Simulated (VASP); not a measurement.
# CsBr (Pm-3m) in VASP: a series of runs

CsBr is run at these levels: PBE; tasks: single point.

Program: VASP 6.6.1. These are calculated values, not measurements. Logs are shortened: lines on timing, memory, paths and dates and some standing lists are left out, and cuts for length are marked.

### Step 1. The cell of the first run

Symmetry: Pm-3m, No. 221, cubic system. Conventional cell: a = 4.267 Å, b = 4.267 Å, c = 4.267 Å, α = 90.00°, β = 90.00°, γ = 90.00°. Cs (site symmetry m-3m) has 8 Br at 3.70 Å and 6 Cs at 4.27 Å within 4.9 Å. Within 4.9 Å of Br (site symmetry m-3m) lie 8 Cs at 3.70 Å and 6 Br at 4.27 Å.

### Step 2. Single point, PBE (volume scaled by 0.96)

Contents of INCAR:

```
SYSTEM = CsBr
ALGO = Normal ; EDIFF = 1E-6
ENCUT = 500 ; GGA = PE
GGA_COMPAT = .FALSE. ; ISIF = 2
ISMEAR = -1 ; LASPH = .TRUE.
LCHARG = .TRUE. ; LELF = .TRUE.
LREAL = .FALSE. ; LVHAR = .TRUE.
LWAVE = .FALSE. ; NBANDS = 15
NELM = 120 ; PREC = Accurate
SIGMA = 0.05
```

Contents of KPOINTS:

```
k-points
0
G
  6 6 6
  0 0 0
```

Contents of POSCAR:

```
CsBr
1.0
    4.2671606992      0.0000000000      0.0000000000
    0.0000000000      4.2671606992      0.0000000000
    0.0000000000      0.0000000000      4.2671606992
Cs Br
1 1
Direct
    0.0000000000      0.0000000000      0.0000000000
    0.5000000000      0.5000000000      0.5000000000
```

Potentials or basis: VASP PAW PBE potentials, release 64 (Cs_sv, Br).

Launch:

```sh
$ cat potpaw_PBE.64/Cs_sv/POTCAR potpaw_PBE.64/Br/POTCAR > POTCAR
$ mpirun -np 1 vasp_std > vasp.out
```

OUTCAR:

```text
SYSTEM = CsBr
   EDIFF = 1E-6
   ENCUT = 500
   GGA = PE
   ISIF = 2
   ISMEAR = -1
   LASPH = .TRUE.
   LREAL = .FALSE.
   NELM = 120
   PREC = Accurate

 ion  position               nearest neighbor table
   1  0.000  0.000  0.000-
   2  0.500  0.500  0.500-

  LATTYP: Found a simple cubic cell.
 ALAT       =     4.2671606992

  Lattice vectors:

 A1 = (   4.2671606992,   0.0000000000,   0.0000000000)
 A2 = (   0.0000000000,   4.2671606992,   0.0000000000)
 A3 = (   0.0000000000,   0.0000000000,   4.2671606992)

Analysis of symmetry for initial positions (statically):
=====================================================================
 Subroutine PRICEL returns:
 Original cell was already a primitive cell.

 Routine SETGRP: Setting up the symmetry group for a
 simple cubic supercell.

 Subroutine GETGRP returns: Found 48 space group operations
 (whereof 48 operations were pure point group operations)
 out of a pool of 48 trial point group operations.

The static configuration has the point symmetry O_h .

Analysis of symmetry for dynamics (positions and initial velocities):
=====================================================================
 Subroutine PRICEL returns:
 Original cell was already a primitive cell.

 Routine SETGRP: Setting up the symmetry group for a
 simple cubic supercell.

 Subroutine GETGRP returns: Found 48 space group operations
 (whereof 48 operations were pure point group operations)
 out of a pool of 48 trial point group operations.

The dynamic configuration has the point symmetry O_h .

 Subroutine INISYM returns: Found 48 space group operations
 (whereof 48 operations are pure point group operations),
 and found     1 'primitive' translations

----------------------------------------------------------------------------------------

                                     Primitive cell

  volume of cell :      77.6993

  direct lattice vectors                    reciprocal lattice vectors
     4.267160699  0.000000000  0.000000000     0.234347865  0.000000000  0.000000000
     0.000000000  4.267160699  0.000000000     0.000000000  0.234347865  0.000000000
     0.000000000  0.000000000  4.267160699     0.000000000  0.000000000  0.234347865

  length of vectors
     4.267160699  4.267160699  4.267160699     0.234347865  0.234347865  0.234347865

  position of ions in fractional coordinates (direct lattice)
     0.000000000  0.000000000  0.000000000
     0.500000000  0.500000000  0.500000000

  ion indices of the primitive-cell ions
   primitive index   ion index
                 1           1
                 2           2

----------------------------------------------------------------------------------------

 KPOINTS: k-points

Automatic generation of k-mesh.
 Grid dimensions read from file:
 generate k-points for:    6    6    6

 Generating k-lattice:

  Cartesian coordinates                     Fractional coordinates (reciprocal lattice)
     0.039057978  0.000000000  0.000000000     0.166666667  0.000000000  0.000000000
     0.000000000  0.039057978  0.000000000     0.000000000  0.166666667  0.000000000
     0.000000000  0.000000000  0.039057978     0.000000000  0.000000000  0.166666667

  Length of vectors
     0.039057978  0.039057978  0.039057978

  Shift w.r.t. Gamma in fractional coordinates (k-lattice)
     0.000000000  0.000000000  0.000000000

 Subroutine IBZKPT returns following result:
 ===========================================

 Found     20 irreducible k-points:

 Following reciprocal coordinates:
            Coordinates               Weight
  0.000000  0.000000  0.000000      1.000000
  0.166667  0.000000  0.000000      6.000000
  0.333333  0.000000  0.000000      6.000000
  0.500000  0.000000  0.000000      3.000000
  0.166667  0.166667  0.000000     12.000000
  0.333333  0.166667  0.000000     24.000000
[... 12 lines left out ...]
  0.500000  0.500000  0.333333      6.000000
  0.500000  0.500000  0.500000      1.000000
   k-points           NKPTS =     20   k-points in BZ     NKDIM =     20   number of bands    NBANDS=     15
   number of dos      NEDOS =    301   number of ions     NIONS =      2
   total plane-waves  NPLWV =  32768
   dimension x,y,z NGX =    32 NGY =   32 NGZ =   32
   dimension x,y,z NGXF=    64 NGYF=   64 NGZF=   64
   ions per type =               1   1
   NGX,Y,Z   is equivalent  to a cutoff of  12.47, 12.47, 12.47 a.u.
   NGXF,Y,Z  is equivalent  to a cutoff of  24.93, 24.93, 24.93 a.u.
 SYSTEM =  CsBr
   PREC   = accura    normal or accurate (medium, high low for compatibility)
   ISTART =      0    job   : 0-new  1-cont  2-samecut
   ICHARG =      2    charge: 1-file 2-atom 10-const
   ISPIN  =      1    spin polarized calculation?
   LNONCOLLINEAR =      F non collinear calculations
   LSORBIT =      F    spin-orbit coupling
   LASPH  =      T    aspherical Exc in radial PAW
   ENCUT  =  500.0 eV  36.75 Ry    6.06 a.u.   7.78  7.78  7.78*2*pi/ulx,y,z
   NELM   =    120;   NELMIN=  2; NELMDL= -5     # of ELM steps
   EDIFF  = 0.1E-05   stopping-criterion for ELM
   LREAL  =      F    real-space projection
   EDIFFG = 0.1E-04   stopping-criterion for IOM
   NSW    =      0    number of steps for IOM
   IBRION =     -1    ionic relax: 0-MD 1-quasi-New 2-CG
   NFREE  =      0    steps in history (QN), initial steepest desc. (CG)
   ISIF   =      2    stress and relaxation
   ISYM   =      2    0-nonsym 1-usesym 2-fastsym
   POTIM  = 0.5000    time-step for ionic-motion
   TEBEG  =    0.0;   TEEND  =   0.0 temperature during run
   PSTRESS=    0.0 pullay stress
   NELECT =      16.0000    total number of electrons
   NUPDOWN=      -1.0000    fix difference up-down
   EMIN   =  10.00;   EMAX   =-10.00  energy-range for DOS
   EFERMI =   0.00;   METHOD = LEGACY
   ISMEAR =    -1;   SIGMA  =   0.05  broadening in eV -4-tet -1-fermi 0-gaus
   EFERMI_NEDOS =   21; number of points for ismear=-14 and -15
   IALGO  =     38    algorithm
   IMIX   =      4    mixing-type and parameters
     AMIX     =   0.40;   BMIX     =  1.00
     AMIX_MAG =   1.60;   BMIX_MAG =  1.00
  volume/ion in A,a.u.               =      38.85       262.17
  Fermi-wavevector in a.u.,A,eV,Ry     =   0.966739  1.826871 12.715787  0.934584
  Thomas-Fermi vector in A             =   2.096566
   LORBIT       =      0    0 simple, 1 ext, 2 COOP (PROOUT), +10 PAW based schemes
   GGA     = PE    functional components
   LHFCALC =     F    Hartree Fock is set to
   AEXX    =    0.0000 exact exchange contribution
   IVDW    =     0    specifies the selected vdW correction
   LEPSILON=     F    determine dielectric tensor
   LRPA    =     F    only Hartree local field effects (RPA)
 non-spin polarized calculation
  energy-cutoff  :      500.00
  volume of cell :       77.70
 maximum number of plane-waves:      2008
 NGX is ok and might be reduce to    32
   NGX = 15   NGY = 15   NGZ = 15

 number of electron      15.9999997 magnetization

 Free energy of the ion-electron system (eV)
  ---------------------------------------------------
  ext. energy  EPLUGINS =         0.00000000
  ---------------------------------------------------
  free energy    TOTEN  =        -5.99655542 eV

  energy without entropy =       -5.99655542  energy(sigma->0) =       -5.99655542

 E-fermi :   0.9304     XC(G=0):  -8.1335

 val. band max:       -0.2285084871   @ k =   0.0000   0.0000   0.0000
 cond. band min:       4.3393636968   @ k =   0.0000   0.0000   0.0000
 fundamental gap:      4.5678721838
 Fermi energy:         0.9303849969

 k-point     1 :       0.0000    0.0000    0.0000
  band No.  band energies     occupation
      1     -19.9901      2.00000
      2     -12.6157      2.00000
      3      -6.5775      2.00000
      4      -6.5775      2.00000
      5      -6.5775      2.00000
      6      -0.2285      2.00000
      7      -0.2285      2.00000
      8      -0.2285      2.00000
      9       4.3394      0.00000
     10       4.6684      0.00000
     11       4.6684      0.00000
     12       8.9346      0.00000
     13       8.9346      0.00000
     14       8.9346      0.00000
     15      11.9113      0.00000

 k-point     2 :       0.1667    0.0000    0.0000
  band No.  band energies     occupation
      1     -19.9760      2.00000
      2     -12.6201      2.00000
      3      -6.6856      2.00000
      4      -6.5501      2.00000
      5      -6.5501      2.00000
      6      -0.6497      2.00000
      7      -0.2827      2.00000
      8      -0.2827      2.00000
      9       4.8488      0.00000
     10       5.0039      0.00000
     11       5.2904      0.00000
     12       8.7887      0.00000
     13       8.7887      0.00000
     14       9.0791      0.00000
     15      10.5191      0.00000

 k-point     3 :       0.3333    0.0000    0.0000
  band No.  band energies     occupation
      1     -19.9474      2.00000
      2     -12.6310      2.00000
      3      -6.8802      2.00000
      4      -6.4939      2.00000
      5      -6.4939      2.00000
      6      -1.3094      2.00000
      7      -0.3949      2.00000
      8      -0.3949      2.00000
      9       5.3273      0.00000
     10       6.3520      0.00000
     11       6.7143      0.00000
     12       8.6757      0.00000
     13       8.6757      0.00000
     14       8.8728      0.00000
     15       9.4360      0.00000
[... 271 lines left out ...]
 k-point    19 :       0.5000    0.5000    0.3333
  band No.  band energies     occupation
      1     -19.8502      2.00000
      2     -12.4504      2.00000
      3      -7.0466      2.00000
      4      -7.0466      2.00000
      5      -6.8556      2.00000
      6      -1.2891      2.00000
      7      -1.2891      2.00000
      8      -1.1945      2.00000
      9       7.3914      0.00000
     10       7.4933      0.00000
     11       7.6563      0.00000
     12       7.6563      0.00000
     13       9.7202      0.00000
     14       9.7202      0.00000
     15      11.1527      0.00000

 k-point    20 :       0.5000    0.5000    0.5000
  band No.  band energies     occupation
      1     -19.8386      2.00000
      2     -12.4296      2.00000
      3      -6.9951      2.00000
      4      -6.9951      2.00000
      5      -6.9951      2.00000
      6      -1.4449      2.00000
      7      -1.4449      2.00000
      8      -1.4449      2.00000
      9       8.1594      0.00000
     10       8.1594      0.00000
     11       8.1594      0.00000
     12       9.0165      0.00000
     13       9.0165      0.00000
     14       9.0165      0.00000
     15      11.2059      0.00000

------------------------ aborting loop because EDIFF is reached ----------------------------------------

  FORCE on cell =-STRESS in cart. coord.  units (eV):
  Direction    XX          YY          ZZ          XY          YZ          ZX
  --------------------------------------------------------------------------------------
  -------------------------------------------------------------------------------------
  Total        0.6497391      0.6497391      0.6497391      0.0000000      0.0000000     -0.0000000
  in kB       13.3977725     13.3977725     13.3977725      0.0000000      0.0000000     -0.0000000
  external PRESSURE =      13.3977725 kB  Pullay stress =       0.0000000 kB

 VOLUME and BASIS-vectors are now :
 -----------------------------------------------------------------------------
  energy-cutoff  :      500.00
  volume of cell :       77.70
      direct lattice vectors                 reciprocal lattice vectors
     4.267160699  0.000000000  0.000000000     0.234347865  0.000000000  0.000000000
     0.000000000  4.267160699  0.000000000     0.000000000  0.234347865  0.000000000
     0.000000000  0.000000000  4.267160699     0.000000000  0.000000000  0.234347865

 POSITION                                       TOTAL-FORCE (eV/Angst)
 -----------------------------------------------------------------------------------
      0.00000      0.00000      0.00000         0.000000      0.000000      0.000000
      2.13358      2.13358      2.13358         0.000000      0.000000      0.000000
 -----------------------------------------------------------------------------------
    total drift:                                0.000000      0.000000     -0.000000

  FREE ENERGIE OF THE ION-ELECTRON SYSTEM (eV)
  ---------------------------------------------------
  free  energy   TOTEN  =        -5.9965554208 eV

  energy  without entropy=       -5.9965554207  energy(sigma->0) =       -5.99655542
```

Wall time 12 s (1 thread of AMD EPYC 9R45 (Zen 5), shared host); peak memory 0.15 GiB.

Results:

```yaml
Free_energy: -5.9966 eV
Pressure: 1.3 GPa
Band_gap_on_the_k_mesh: 4.57 eV, direct
```

Levels at points of the mesh, in eV from the valence-band top:
| k point | band 4 | band 5 | band 6 | band 7 | band 8 | band 9 | band 10 | band 11 | band 12 | band 13 |
| --- | --- | --- | --- | --- | --- | --- | --- | --- | --- | --- |
| (0.00, 0.00, 0.00) | -6.35 | -6.35 | 0.00 | 0.00 | 0.00 | 4.57 | 4.90 | 4.90 | 9.16 | 9.16 |
| (0.50, 0.00, 0.00) | -6.24 | -6.24 | -1.36 | -0.22 | -0.22 | 5.93 | 7.37 | 7.85 | 8.32 | 8.94 |
| (0.50, 0.50, 0.00) | -6.96 | -6.17 | -0.58 | -0.58 | -0.01 | 5.27 | 5.51 | 7.24 | 7.24 | 11.23 |
| (0.50, 0.50, 0.50) | -6.77 | -6.77 | -1.22 | -1.22 | -1.22 | 8.39 | 8.39 | 8.39 | 9.25 | 9.25 |

Caveat: spin-orbit coupling is left out, which moves the levels of the heavy elements.

### Step 3. Single point, PBE (volume scaled by 1.04)

Contents of INCAR:

```
PREC = Accurate ; ENCUT = 500
EDIFF = 1E-6 ; ISMEAR = -1
SIGMA = 0.05 ; LREAL = False
LASPH = True ; NELM = 120
ALGO = Normal ; ISIF = 2
LWAVE = False ; LCHARG = False
GGA = PE ; NBANDS = 15
GGA_COMPAT = False
```

Contents of KPOINTS:

```
Automatic mesh
0
Gamma
  6 6 6
```

Contents of POSCAR:

```
CsBr
1.0
    4.3825448296      0.0000000000      0.0000000000
    0.0000000000      4.3825448296      0.0000000000
    0.0000000000      0.0000000000      4.3825448296
Cs Br
1 1
Direct
    0.0000000000      0.0000000000      0.0000000000
    0.5000000000      0.5000000000      0.5000000000
```

Potentials or basis: VASP PAW PBE potentials, release 64 (Cs_sv, Br).

Launch:

```sh
$ cat potpaw_PBE.64/Cs_sv/POTCAR potpaw_PBE.64/Br/POTCAR > POTCAR
$ mpirun -np 1 vasp_std > vasp.out
```

Wall time 10 s (1 thread of AMD EPYC 9R45 (Zen 5), shared host); peak memory 0.15 GiB.

Results (log left out):

```
Free energy            : -6.0241 eV
Pressure               : 0.1 GPa
Band gap on the k mesh : 4.26 eV, indirect (least direct gap 4.28 eV)
```

Levels at points of the mesh, in eV from the valence-band top:
| k point | band 4 | band 5 | band 6 | band 7 | band 8 | band 9 | band 10 | band 11 | band 12 | band 13 |
| --- | --- | --- | --- | --- | --- | --- | --- | --- | --- | --- |
| (0.00, 0.00, 0.00) | -6.51 | -6.51 | -0.02 | -0.02 | -0.02 | 4.26 | 4.96 | 4.96 | 8.90 | 8.90 |
| (0.50, 0.00, 0.00) | -6.43 | -6.43 | -1.20 | -0.18 | -0.18 | 5.89 | 6.97 | 7.39 | 8.32 | 8.61 |
| (0.50, 0.50, 0.00) | -6.99 | -6.37 | -0.57 | -0.57 | 0.00 | 5.21 | 5.44 | 7.15 | 7.15 | 10.60 |
| (0.50, 0.50, 0.50) | -6.85 | -6.85 | -1.04 | -1.04 | -1.04 | 8.01 | 8.01 | 8.01 | 8.84 | 8.84 |

Caveat: spin-orbit coupling is left out, which moves the levels of the heavy elements.

### Step 4. Single point, PBE (volume scaled by 1.06)

Contents of INCAR:

```
SYSTEM = CsBr
ALGO     = Normal         ! electronic algorithm
EDIFF    = 1E-6           ! SCF threshold, eV
ENCUT    = 500            ! plane-wave cutoff, eV
GGA      = PE             ! functional
GGA_COMPAT= .FALSE.      
ISIF     = 2              ! what is computed and relaxed
ISMEAR   = -1             ! smearing method
LASPH    = .TRUE.         ! aspherical terms in the spheres
LCHARG   = .TRUE.         ! write CHGCAR
LELF     = .TRUE.         ! ELF
LREAL    = .FALSE.        ! projectors in reciprocal space
LVHAR    = .TRUE.       
LWAVE    = .FALSE.        ! write WAVECAR
NBANDS   = 15             ! bands
NELM     = 120            ! most SCF steps
PREC     = Accurate       ! precision mode
SIGMA    = 0.05           ! smearing width, eV
```

Contents of KPOINTS:

```
k-points
0
G
  6 6 6
  0 0 0
```

Contents of POSCAR:

```
CsBr
1.0
    4.4104598805      0.0000000000      0.0000000000
    0.0000000000      4.4104598805      0.0000000000
    0.0000000000      0.0000000000      4.4104598805
Cs Br
1 1
Direct
    0.0000000000      0.0000000000      0.0000000000
    0.5000000000      0.5000000000      0.5000000000
```

Launch:

```sh
$ cat potpaw_PBE.64/Cs_sv/POTCAR potpaw_PBE.64/Br/POTCAR > POTCAR
$ mpirun -np 1 vasp_std > vasp.out
```

Run time: 11 s. Hardware: 1 thread of AMD EPYC 9R45 (Zen 5), shared host; peak memory 0.15 GiB.

It converged, with:

- Free energy: -6.0240 eV
- Pressure: -0.1 GPa
- Band gap on the k mesh: 4.19 eV, indirect (least direct gap 4.22 eV)

Levels at points of the mesh, in eV from the valence-band top:
```csv
k point,band 4,band 5,band 6,band 7,band 8,band 9,band 10,band 11,band 12,band 13
"(0.00, 0.00, 0.00)",-6.55,-6.55,-0.03,-0.03,-0.03,4.19,4.97,4.97,8.83,8.83
"(0.50, 0.00, 0.00)",-6.47,-6.47,-1.17,-0.18,-0.18,5.88,6.88,7.29,8.31,8.54
"(0.50, 0.50, 0.00)",-7.01,-6.42,-0.56,-0.56,0.00,5.19,5.42,7.12,7.12,10.45
"(0.50, 0.50, 0.50)",-6.88,-6.88,-1.00,-1.00,-1.00,7.92,7.92,7.92,8.75,8.75
```

Caveat: spin-orbit coupling is left out, which moves the levels of the heavy elements. A k mesh can miss the band edges.

### Step 5. Summary

```tsv
cell	gap on the mesh (eV)	pressure (GPa)
a = 4.267 Å, 2 atoms	4.57	1.3
a = 4.383 Å, 2 atoms	4.26	0.1
a = 4.410 Å, 2 atoms	4.19	-0.1
```

Alike in all rows: task single point; level PBE; potentials or basis VASP PAW PBE potentials, release 64 (Cs_sv, Br); no spin polarisation; k mesh 6 × 6 × 6; cutoff (eV) 500; smearing fermi-dirac 0.05 eV.

Caveats: spin-orbit coupling is left out, which moves the levels of the heavy elements.

Total energies depend on the potentials used, so only differences within one code and one set of settings carry meaning.
